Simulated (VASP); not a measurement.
GaBiP4, 6 atoms in the cell. Symmetry: F-43m, No. 216, cubic system. Conventional cell: a = 8.315 Å, b = 8.315 Å, c = 8.315 Å, α = 90.00°, β = 90.00°, γ = 90.00°. Ga (site symmetry -43m) has 12 P at 3.40 Å and 4 Bi at 3.60 Å within 4.5 Å. Within 4.7 Å of Bi (site symmetry -43m) lie 12 P at 3.54 Å and 4 Ga at 3.60 Å. Within 3.0 Å of P (site symmetry 3m) lie 3 P at 2.27 Å. 

```yaml
Program: VASP 6.6.1
Task: single point
Functional: RPBE
Potentials_or_basis: VASP PAW PBE potentials, release 64 (Ga_d, Bi_d, P)
Cutoff: 500 eV
k_mesh: 8 × 8 × 8
Occupations: gaussian, width 0.1 eV
Spin: no spin polarisation
Dipole_correction: no
Further_INCAR_settings: ALGO = Normal; EDIFF = 1e-06; NBANDS = 33
```

Potentials or basis: VASP PAW PBE potentials, release 64 (Ga_d, Bi_d, P).

Command:

```console
$ cat potpaw_PBE.64/Ga_d/POTCAR potpaw_PBE.64/Bi_d/POTCAR potpaw_PBE.64/P/POTCAR > POTCAR
$ mpirun -np 1 vasp_std > vasp.out
```

Hardware: 1 thread of Intel(R) Xeon(R) Processor (Emerald Rapids), on a shared host.

Q: How long does it take, and how much memory?

A: Run time: 3 min on 1 thread of Intel(R) Xeon(R) Processor (Emerald Rapids), on a shared host, peak memory 0.38 GiB. Counts: scf iterations 14, k points 29.
